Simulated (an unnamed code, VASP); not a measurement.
# Two plane-wave programs on KBr

```
CELL_PARAMETERS angstrom
0.08668 3.30225 3.30225
3.30225 0.08668 3.30225
3.38893 3.38893 0.00000
ATOMIC_POSITIONS crystal
K 0.00000 0.00000 0.00000
Br 0.50000 0.50000 0.50000
```

Change from the starting cell: shear_xy strain +5.2%.

Alike in both runs: task single point; functional HSE06; k mesh 4 × 4 × 4; no spin polarisation.

|  | VASP | unnamed code |
| --- | --- | --- |
| version | VASP 6.6.1 | unnamed code |
| potentials or method | VASP PAW PBE potentials, release 64 (K_sv, Br) | plane waves, PAW |
| plane-wave cutoff (eV) | 520 | 420 |
| occupations | gaussian, width 0.01 eV | fixed |
| valence electrons in the cell | 16 | 16 |

|  | VASP | unnamed code | unnamed code less VASP |
| --- | --- | --- | --- |
| gap on the k mesh at the Fermi level (eV) | 5.52 | 5.52 | +0.003 |
| pressure (GPa) | 0.4 | 0.4 | -0.02 |
| traceless stress, the component that is largest in VASP (GPa) | -0.28 | -0.28 | -0.002 |

The unnamed code's warnings: stress exchange threshold loose, stress scf threshold loose.
